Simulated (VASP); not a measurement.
# Gd (P6_3/mmc) in VASP: single point with PBE+U

Aim: the single point of Gd with PBE+U.

Program: VASP 6.6.1. These are calculated values, not measurements. Logs are shortened: lines on timing, memory, paths and dates and some standing lists are left out, and cuts for length are marked.

**1. The cell of the first run**

It takes space group P6_3/mmc (No. 194, hexagonal). Conventional cell: a = 3.602 Å, b = 3.602 Å, c = 5.776 Å, α = 90.00°, β = 90.00°, γ = 120.00°. Gd (site symmetry -6m2) has 12 Gd at 3.56 to 3.60 Å within 4.7 Å.

**2. Single point, PBE+U, collinear spin, ferromagnetic start (32.44 Å³/atom)**

INCAR

```
PREC     = Accurate       # precision mode
ENCUT    = 600            # plane-wave cutoff, eV
EDIFF    = 1E-6           # SCF threshold, eV
ISMEAR   = 0              # smearing method
SIGMA    = 0.05           # smearing width, eV
LREAL    = False          # projectors in reciprocal space
LASPH    = True           # aspherical terms in the spheres
NELM     = 200            # most SCF steps
ALGO     = Normal         # electronic algorithm
ISIF     = 2              # what is computed and relaxed
LWAVE    = False          # write WAVECAR
LCHARG   = False          # write CHGCAR
ISPIN    = 2              # spin polarisation
MAGMOM   = 8.24 8.24      # initial moments
LORBIT   = 11             # projections on sites
LMAXMIX  = 6              # l up to which the mixer works
LDAU     = True           # DFT+U
LDAUTYPE = 2            
LDAUL    = 3              # shell
LDAUU    = 6              # U, eV
LDAUJ    = 0            
LDAUPRINT= 1            
GGA      = PE             # functional
NBANDS   = 29             # bands
GGA_COMPAT= False
```

KPOINTS

```
regular mesh
0
Gamma
  14 14 8
```

POSCAR

```
Gd
1.0
    3.6017893480      0.0000000000      0.0000000000
   -1.8008946740      3.1192410745      0.0000000000
    0.0000000000      0.0000000000      5.7756529627
Gd
2
Direct
    0.3333333333      0.6666666667      0.2500000000
    0.6666666667      0.3333333333      0.7500000000
```

Potentials or basis: VASP PAW PBE potentials, release 64 (Gd).

On the command line:

```
$ cat potpaw_PBE.64/Gd/POTCAR > POTCAR
$ mpirun -np 1 vasp_std > vasp.out
```

OUTCAR:

```text
PREC = Accurate
   ENCUT = 600
   EDIFF = 1E-6
   ISMEAR = 0
   LREAL = False
   LASPH = True
   NELM = 200
   ISIF = 2
   ISPIN = 2
   LORBIT = 11
   GGA = PE

 ion  position               nearest neighbor table
   1  0.333  0.667  0.250-
   2  0.667  0.333  0.750-

  LATTYP: Found a hexagonal cell.
 ALAT       =     3.6017893480
 C/A-ratio  =     1.6035510144

  Lattice vectors:

 A1 = (   3.6017893480,   0.0000000000,   0.0000000000)
 A2 = (  -1.8008946740,   3.1192410745,   0.0000000000)
 A3 = (   0.0000000000,   0.0000000000,   5.7756529627)

Analysis of symmetry for initial positions (statically):
=====================================================================
 Subroutine PRICEL returns:
 Original cell was already a primitive cell.

 Routine SETGRP: Setting up the symmetry group for a
 hexagonal supercell.

 Subroutine GETGRP returns: Found 24 space group operations
 (whereof 12 operations were pure point group operations)
 out of a pool of 24 trial point group operations.

The static configuration has the point symmetry D_3d.
 The point group associated with its full space group is D_6h.

Analysis of symmetry for dynamics (positions and initial velocities):
=====================================================================
 Subroutine PRICEL returns:
 Original cell was already a primitive cell.

 Routine SETGRP: Setting up the symmetry group for a
 hexagonal supercell.

 Subroutine GETGRP returns: Found 24 space group operations
 (whereof 12 operations were pure point group operations)
 out of a pool of 24 trial point group operations.

The dynamic configuration has the point symmetry D_3d.
 The point group associated with its full space group is D_6h.

Analysis of structural, dynamic, and magnetic symmetry:
=====================================================================
 Subroutine PRICEL returns:
 Original cell was already a primitive cell.

 Routine SETGRP: Setting up the symmetry group for a
 hexagonal supercell.

 Subroutine GETGRP returns: Found 24 space group operations
 (whereof 12 operations were pure point group operations)
 out of a pool of 24 trial point group operations.

The overall configuration has the point symmetry D_3d.
 The point group associated with its full space group is D_6h.

 Subroutine INISYM returns: Found 24 space group operations
 (whereof 12 operations are pure point group operations),
 and found     1 'primitive' translations

----------------------------------------------------------------------------------------

[... 166 lines left out ...]
  o =  0.0010  v =  0.0000  0.0000  0.0000  0.0000  0.0000  0.0000  0.0000  0.0000  0.0002 -0.0000 -0.0000 -0.0000 -1.0000  0.0000      0.0000  0.0000  0.0000  0.0000  0.0000  0.0000  0.0000  0.0000  0.0000  0.0000  0.0000  0.0000  0.0000  0.0000
  o =  0.0010  v =  0.0000  0.0000  0.0000  0.0000  0.0000  0.0000  0.0000 -0.0000 -1.0000 -0.0000 -0.0000 -0.0000 -0.0002 -0.0000      0.0000  0.0000  0.0000  0.0000  0.0000  0.0000  0.0000  0.0000  0.0000  0.0000  0.0000  0.0000  0.0000  0.0000
  o =  0.9896  v = -0.0000  0.0000  0.0000 -0.0000 -0.0000  0.0000  1.0000  0.0000  0.0000  0.0000  0.0000  0.0000  0.0000  0.0000      0.0000  0.0000  0.0000  0.0000  0.0000  0.0000  0.0000  0.0000  0.0000  0.0000  0.0000  0.0000  0.0000  0.0000
  o =  0.9897  v = -0.0000 -0.0000  0.0000  0.0000 -1.0000 -0.0000 -0.0000  0.0000  0.0000  0.0000  0.0000  0.0000  0.0000  0.0000      0.0000  0.0000  0.0000  0.0000  0.0000  0.0000  0.0000  0.0000  0.0000  0.0000  0.0000  0.0000  0.0000  0.0000
  o =  0.9897  v = -0.0000  0.0000  1.0000  0.0000  0.0000 -0.0000 -0.0000  0.0000  0.0000  0.0000  0.0000  0.0000  0.0000  0.0000      0.0000  0.0000  0.0000  0.0000  0.0000  0.0000  0.0000  0.0000  0.0000  0.0000  0.0000  0.0000  0.0000  0.0000
  o =  0.9900  v = -0.0000 -0.2692  0.0000  0.0000  0.0000 -0.9631  0.0000  0.0000  0.0000  0.0000  0.0000  0.0000  0.0000  0.0000      0.0000  0.0000  0.0000  0.0000  0.0000  0.0000  0.0000  0.0000  0.0000  0.0000  0.0000  0.0000  0.0000  0.0000
  o =  0.9900  v =  0.0000 -0.9631  0.0000 -0.0000  0.0000  0.2692 -0.0000  0.0000  0.0000  0.0000  0.0000  0.0000  0.0000  0.0000      0.0000  0.0000  0.0000  0.0000  0.0000  0.0000  0.0000  0.0000  0.0000  0.0000  0.0000  0.0000  0.0000  0.0000
  o =  0.9906  v =  0.0000 -0.0000 -0.0000  1.0000  0.0000  0.0000  0.0000  0.0000  0.0000  0.0000  0.0000  0.0000  0.0000  0.0000      0.0000  0.0000  0.0000  0.0000  0.0000  0.0000  0.0000  0.0000  0.0000  0.0000  0.0000  0.0000  0.0000  0.0000
  o =  0.9907  v =  1.0000 -0.0000  0.0000 -0.0000  0.0000 -0.0000  0.0000  0.0000  0.0000  0.0000  0.0000  0.0000  0.0000  0.0000      0.0000  0.0000  0.0000  0.0000  0.0000  0.0000  0.0000  0.0000  0.0000  0.0000  0.0000  0.0000  0.0000  0.0000

atom =   2  type =  1  l = 3

 onsite density matrix

spin component  1

  0.9907 -0.0000  0.0000 -0.0000  0.0000 -0.0000 -0.0000
 -0.0000  0.9900 -0.0000  0.0000 -0.0000 -0.0000  0.0000
  0.0000 -0.0000  0.9897 -0.0000  0.0000 -0.0000  0.0000
 -0.0000  0.0000 -0.0000  0.9906  0.0000  0.0000  0.0000
  0.0000 -0.0000  0.0000  0.0000  0.9897 -0.0000  0.0000
 -0.0000 -0.0000 -0.0000  0.0000 -0.0000  0.9900  0.0000
 -0.0000  0.0000  0.0000  0.0000  0.0000  0.0000  0.9896

spin component  2

  0.0007  0.0000  0.0000  0.0000 -0.0000  0.0000  0.0000
  0.0000  0.0010  0.0000 -0.0000  0.0000  0.0000  0.0000
  0.0000  0.0000  0.0005 -0.0000 -0.0000  0.0000  0.0000
  0.0000 -0.0000 -0.0000  0.0004  0.0000  0.0000  0.0000
 -0.0000  0.0000 -0.0000  0.0000  0.0005 -0.0000  0.0000
  0.0000  0.0000  0.0000  0.0000 -0.0000  0.0010 -0.0000
  0.0000  0.0000  0.0000  0.0000  0.0000 -0.0000  0.0004

 occupancies and eigenvectors

  o =  0.0004  v =  0.0000  0.0000  0.0000  0.0000  0.0000  0.0000  0.0000 -0.0000  0.0000  0.0000  1.0000  0.0000 -0.0000 -0.0000      0.0000  0.0000  0.0000  0.0000  0.0000  0.0000  0.0000  0.0000  0.0000  0.0000  0.0000  0.0000  0.0000  0.0000
  o =  0.0004  v =  0.0000  0.0000  0.0000  0.0000  0.0000  0.0000  0.0000 -0.0000  0.0000 -0.0000  0.0000 -0.0000  0.0000  1.0000      0.0000  0.0000  0.0000  0.0000  0.0000  0.0000  0.0000  0.0000  0.0000  0.0000  0.0000  0.0000  0.0000  0.0000
  o =  0.0005  v =  0.0000  0.0000  0.0000  0.0000  0.0000  0.0000  0.0000  0.0000  0.0000 -0.0000  0.0000 -1.0000  0.0000 -0.0000      0.0000  0.0000  0.0000  0.0000  0.0000  0.0000  0.0000  0.0000  0.0000  0.0000  0.0000  0.0000  0.0000  0.0000
  o =  0.0005  v =  0.0000  0.0000  0.0000  0.0000  0.0000  0.0000  0.0000  0.0000 -0.0000 -1.0000  0.0000  0.0000  0.0000 -0.0000      0.0000  0.0000  0.0000  0.0000  0.0000  0.0000  0.0000  0.0000  0.0000  0.0000  0.0000  0.0000  0.0000  0.0000
  o =  0.0007  v =  0.0000  0.0000  0.0000  0.0000  0.0000  0.0000  0.0000  1.0000 -0.0000  0.0000  0.0000 -0.0000 -0.0000  0.0000      0.0000  0.0000  0.0000  0.0000  0.0000  0.0000  0.0000  0.0000  0.0000  0.0000  0.0000  0.0000  0.0000  0.0000
  o =  0.0010  v =  0.0000  0.0000  0.0000  0.0000  0.0000  0.0000  0.0000 -0.0000 -1.0000  0.0000  0.0000  0.0000  0.0000  0.0000      0.0000  0.0000  0.0000  0.0000  0.0000  0.0000  0.0000  0.0000  0.0000  0.0000  0.0000  0.0000  0.0000  0.0000
  o =  0.0010  v =  0.0000  0.0000  0.0000  0.0000  0.0000  0.0000  0.0000  0.0000  0.0000  0.0000  0.0000  0.0000  1.0000 -0.0000      0.0000  0.0000  0.0000  0.0000  0.0000  0.0000  0.0000  0.0000  0.0000  0.0000  0.0000  0.0000  0.0000  0.0000
  o =  0.9896  v =  0.0000 -0.0000 -0.0000  0.0000 -0.0000 -0.0000  1.0000  0.0000  0.0000  0.0000  0.0000  0.0000  0.0000  0.0000      0.0000  0.0000  0.0000  0.0000  0.0000  0.0000  0.0000  0.0000  0.0000  0.0000  0.0000  0.0000  0.0000  0.0000
  o =  0.9897  v =  0.0000 -0.0000  0.0000  0.0000 -1.0000 -0.0000 -0.0000  0.0000  0.0000  0.0000  0.0000  0.0000  0.0000  0.0000      0.0000  0.0000  0.0000  0.0000  0.0000  0.0000  0.0000  0.0000  0.0000  0.0000  0.0000  0.0000  0.0000  0.0000
  o =  0.9897  v = -0.0000 -0.0000  1.0000  0.0000  0.0000  0.0000  0.0000  0.0000  0.0000  0.0000  0.0000  0.0000  0.0000  0.0000      0.0000  0.0000  0.0000  0.0000  0.0000  0.0000  0.0000  0.0000  0.0000  0.0000  0.0000  0.0000  0.0000  0.0000
  o =  0.9900  v =  0.0000  0.9996  0.0000 -0.0000 -0.0000  0.0292  0.0000  0.0000  0.0000  0.0000  0.0000  0.0000  0.0000  0.0000      0.0000  0.0000  0.0000  0.0000  0.0000  0.0000  0.0000  0.0000  0.0000  0.0000  0.0000  0.0000  0.0000  0.0000
  o =  0.9900  v =  0.0000 -0.0292 -0.0000 -0.0000 -0.0000  0.9996  0.0000  0.0000  0.0000  0.0000  0.0000  0.0000  0.0000  0.0000      0.0000  0.0000  0.0000  0.0000  0.0000  0.0000  0.0000  0.0000  0.0000  0.0000  0.0000  0.0000  0.0000  0.0000
  o =  0.9906  v =  0.0000 -0.0000 -0.0000  1.0000  0.0000  0.0000 -0.0000  0.0000  0.0000  0.0000  0.0000  0.0000  0.0000  0.0000      0.0000  0.0000  0.0000  0.0000  0.0000  0.0000  0.0000  0.0000  0.0000  0.0000  0.0000  0.0000  0.0000  0.0000
  o =  0.9907  v =  1.0000 -0.0000  0.0000 -0.0000  0.0000 -0.0000 -0.0000  0.0000  0.0000  0.0000  0.0000  0.0000  0.0000  0.0000      0.0000  0.0000  0.0000  0.0000  0.0000  0.0000  0.0000  0.0000  0.0000  0.0000  0.0000  0.0000  0.0000  0.0000

 number of electron      36.0000005 magnetization      15.5771982

 Free energy of the ion-electron system (eV)
  ---------------------------------------------------
  ext. energy  EPLUGINS =         0.00000000
  ---------------------------------------------------
  free energy    TOTEN  =       -22.83057389 eV

  energy without entropy =      -22.82826187  energy(sigma->0) =      -22.82941788

 E-fermi :   3.1674     XC(G=0): -10.0637

 val. band max:        3.1669450573   @ k =   0.3571   0.2857   0.1250
 cond. band min:       3.1705555238   @ k =   0.3571   0.2143   0.3750
 fundamental gap:      0.0036104666
 Fermi energy:         3.1674073551

 spin component 1

 k-point     1 :       0.0000    0.0000    0.0000
  band No.  band energies     occupation
      1     -42.3522      1.00000
      2     -42.2800      1.00000
      3     -20.0811      1.00000
      4     -19.4359      1.00000
      5     -19.4359      1.00000
      6     -19.3288      1.00000
[... 1529 lines left out ...]
     28       6.6198      0.00000
     29       6.9017      0.00000

 [... further k-points ...]

------------------------ aborting loop because EDIFF is reached ----------------------------------------

  FORCE on cell =-STRESS in cart. coord.  units (eV):
  Direction    XX          YY          ZZ          XY          YZ          ZX
  --------------------------------------------------------------------------------------
  -------------------------------------------------------------------------------------
  Total        0.7168759      0.7168759      0.6995455      0.0000000      0.0000000      0.0000000
  in kB       17.7005289     17.7005289     17.2726184      0.0000000      0.0000000      0.0000000
  external PRESSURE =      17.5578921 kB  Pullay stress =       0.0000000 kB

 VOLUME and BASIS-vectors are now :
 -----------------------------------------------------------------------------
  energy-cutoff  :      600.00
  volume of cell :       64.89
      direct lattice vectors                 reciprocal lattice vectors
     3.601789348  0.000000000  0.000000000     0.277639779  0.160295401  0.000000000
    -1.800894674  3.119241075  0.000000000     0.000000000  0.320590803  0.000000000
     0.000000000  0.000000000  5.775652963     0.000000000  0.000000000  0.173140597

 POSITION                                       TOTAL-FORCE (eV/Angst)
 -----------------------------------------------------------------------------------
     -0.00000      2.07949      1.44391         0.000000      0.000000      0.000000
      1.80089      1.03975      4.33174        -0.000000      0.000000      0.000000
 -----------------------------------------------------------------------------------
    total drift:                               -0.000000      0.000000     -0.000000

  FREE ENERGIE OF THE ION-ELECTRON SYSTEM (eV)
  ---------------------------------------------------
  free  energy   TOTEN  =       -22.8305738863 eV

  energy  without entropy=      -22.8282618667  energy(sigma->0) =      -22.82941788

 total charge

# of ion       s       p       d       f       tot
--------------------------------------------------
    1        2.076   5.572   0.608   6.929  15.186
    2        2.076   5.572   0.608   6.929  15.186
--------------------------------------------------
tot          4.152  11.144   1.217  13.859  30.373

 magnetization (x)

# of ion       s       p       d       f       tot
--------------------------------------------------
    1        0.004  -0.054   0.244   6.920   7.115
    2        0.004  -0.054   0.244   6.920   7.115
--------------------------------------------------
tot          0.008  -0.107   0.488  13.840  14.229
```

Wall time 7.1 min (1 thread of Intel Xeon 6975P-C (Granite Rapids), shared host); peak memory 0.55 GiB.

Results:

| Quantity | Value |
| --- | --- |
| Free energy | -22.8306 eV |
| Pressure | 1.8 GPa |
| Net moment | 15.58 μB per cell |
| Site moments | Gd +7.12 μB |
| Valence electrons inside the program's atomic spheres | Gd 15.19 |

Eigenvalues of the final occupation matrices:
```
    site  spin  trace                         eigenvalues
site 1 f     1   6.93  0.99 0.99 0.99 0.99 0.99 0.99 0.99
site 1 f     2   0.00  0.00 0.00 0.00 0.00 0.00 0.00 0.00
site 2 f     1   6.93  0.99 0.99 0.99 0.99 0.99 0.99 0.99
site 2 f     2   0.00  0.00 0.00 0.00 0.00 0.00 0.00 0.00
```

Caveat: spin-orbit coupling is left out, which moves the levels of the heavy elements. The state reached can hang on the start; a lower one may exist.
